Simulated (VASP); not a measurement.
Runs of VASP 6.6.1 on MnH2O2. The structure is trigonal, space group P-3m1 (No. 164). Conventional cell: a = 3.250 Å, b = 3.250 Å, c = 4.480 Å, α = 90.00°, β = 90.00°, γ = 120.00°. Within 2.8 Å of Mn (site symmetry -3m) lie 6 O at 2.13 Å and 6 H at 2.74 Å. H (site symmetry 3m) has 1 O at 0.99 Å within 1.3 Å. O (site symmetry 3m) has 1 H at 0.99 Å within 1.3 Å. 

| U | gap on the mesh (eV) | pressure (GPa) | moment (μB) | largest force (eV/Å) |
| --- | --- | --- | --- | --- |
| Mn d U = 6.0 eV | (c) | 9.7 | 5.00 | 2.01 |
| Mn d U = 2.0 eV | (a) | 8.1 | 5.00 | 1.81 |
| Mn d U = 8.0 eV | 2.84 | 10.2 | 5.00 | 2.08 |
| Mn d U = 4.0 eV | (b) | 9.0 | 5.00 | 1.92 |

Alike in all rows: task single point; level r2SCAN+U; potentials or basis VASP PAW PBE potentials, release 64 (Mn_pv, H, O); spin collinear, ferromagnetic start; cell as given; k mesh 7 × 7 × 5; cutoff (eV) 660; smearing fermi-dirac 0.1 eV.

Task: Estimate the missing entries.

Result: (a) 1.49; (b) 2.01; (c) 2.45.

Caveats: the PAW data sets were made with another functional, which shifts forces and pressure a little; a cell with one magnetic atom can't hold antiferromagnetic order, which such compounds often take; the stress differs along the axes, from 4 to 13 GPa (at least some runs); the stress differs along the axes, from 3 to 11 GPa (at least some runs); the stress differs along the axes, from 3 to 12 GPa (at least some runs).

A k mesh can miss the band edges.

Timing: 4 timed runs behind this (r2SCAN+U single point; inputs of 5 atoms) needed 3.9 to 5.4 min of wall time each, on one MPI rank of Intel Xeon 8259CL. Launch command: `mpirun -np 1 vasp_std > vasp.out`. The hosts were shared, so the times are rough.
